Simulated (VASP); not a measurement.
The system is AlP.

```
Al P
1.0
     0.00000    2.73926    2.73926
     2.73926    0.00000    2.73926
     2.73926    2.73926    0.00000
Al P
1 1
Direct
  0.00000 0.00000 0.00000
  0.25000 0.25000 0.25000
```

Base run:

| Property | Result |
| --- | --- |
| Program | VASP 6.6.1 |
| Functional | r2SCAN |
| Dispersion | rVV10 |
| Potentials or basis | VASP PAW PBE potentials, release 64 (Al, P) |
| Cutoff | 550 eV |
| k mesh | 6 × 6 × 6 |
| Occupations | gaussian, width 0.01 eV |
| Spin | no spin polarisation |

Its results: band gap on the k mesh 1.88 eV (least direct gap 3.87 eV); pressure -0.7 GPa.

Question: The run is repeated on the same cell with these changes: dispersion from rVV10 to none. What comes out?

Answer: Band gap on the k mesh 1.93 eV (least direct gap 3.91 eV); pressure -0.3 GPa.

Dispersion adds attraction, which lowers the pressure at fixed volume.

Caveats: the PAW data sets were made with another functional, which shifts forces and pressure a little.

A k mesh can miss the band edges.

Of two timed runs behind this (inputs of 2 atoms), the shorter took 37 s of wall time and the longer 79 s, on one MPI rank of Intel Xeon Platinum 8259CL (Skylake/Cascade Lake). For example: r2SCAN single point, 37 s. Launch command: `mpirun -np 1 vasp_std > vasp.out`. The hosts were shared with other jobs.
